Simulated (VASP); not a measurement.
Here is a VASP 6.6.1 calculation.

The input INCAR:

```
  PREC = Accurate
  ENCUT = 500
  EDIFF = 1E-6
  ISMEAR = 0
  SIGMA = 0.1
  LREAL = F
  LASPH = T
  NELM = 120
  ALGO = Normal
  ISIF = 2
  LWAVE = F
  LCHARG = F
  GGA = PE
  NBANDS = 14
  GGA_COMPAT = F
```

File KPOINTS:

```
Automatic mesh
0
Gamma
  6 6 6
```

The input POSCAR:

```
NaCl
1.0
    0.0000000000      2.7940632200      2.7940632200
    2.7940632200      0.0000000000      2.7940632200
    2.7940632200      2.7940632200      0.0000000000
Na Cl
1 1
Direct
    0.0000000000      0.0000000000      0.0000000000
    0.5000000000      0.5000000000      0.5000000000
```

Potentials or basis: VASP PAW PBE potentials, release 64 (Na_pv, Cl).

Launch:

```bash
$ cat potpaw_PBE.64/Na_pv/POTCAR potpaw_PBE.64/Cl/POTCAR > POTCAR
$ mpirun -np 1 vasp_std > vasp.out
```

(1) Predict the pressure.

(2) Predict the band gap on the k mesh.

Answers

(1) 1.5 GPa.

(2) 5.22 eV.

Timing: the PBE single point behind this (2 atoms in its input) took 15 s on one MPI rank of Intel Xeon 8481C. The host was shared, so the time is rough.
